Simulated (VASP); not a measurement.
Set up this calculation in VASP 6.6.1, as the native input.

```yaml
Task: single point
Functional: PBE
Potentials_or_basis: VASP PAW PBE potentials, release 64 (Ni)
Cutoff: 600 eV
k_mesh: 13 × 13 × 13
Occupations: fermi-dirac, width 0.1 eV
Spin: collinear spin, ferromagnetic start
Starting_moments: "[1.19] μB"
Fixed_moment: 1.19 μB
Dipole_correction: no
Further_INCAR_settings: ALGO = Normal; EDIFF = 1e-06; NBANDS = 15
```

The structure of Ni lies in POSCAR:

```
Ni
1.0
    0.0000000000      1.7672500000      1.7672500000
    1.7672500000      0.0000000000      1.7672500000
    1.7672500000      1.7672500000      0.0000000000
Ni
1
Direct
    0.0000000000      0.0000000000      0.0000000000
```

One way to write it, as run:

INCAR

```
  PREC = Accurate
  ENCUT = 600
  EDIFF = 1E-6
  ISMEAR = -1
  SIGMA = 0.1
  LREAL = False
  LASPH = True
  NELM = 200
  ALGO = Normal
  ISIF = 2
  LWAVE = False
  LCHARG = False
  ISPIN = 2
  MAGMOM = 1.19
  LORBIT = 11
  NUPDOWN = 1.19
  LMAXMIX = 4
  GGA = PE
  NBANDS = 15
  GGA_COMPAT = False
```

KPOINTS

```
regular mesh
0
Gamma
  13 13 13
```

Potentials or basis: VASP PAW PBE potentials, release 64 (Ni).

Command:

```bash
$ cat potpaw_PBE.64/Ni/POTCAR > POTCAR
$ mpirun -np 1 vasp_std > vasp.out
```

Results of the run:

* Pressure: 3.4 GPa
* Net moment: 1.19 μB per cell
* Site moments: Ni +1.17 μB
* Valence electrons inside the program's atomic spheres: Ni 9.26

Caveat: the cell stands under pressure; the total moment is fixed, so each spin has its own Fermi level and the state may be an excited one.

It took 23 s on 1 thread of Intel Xeon 8481C, with other jobs on the host, peak memory 0.15 GiB.
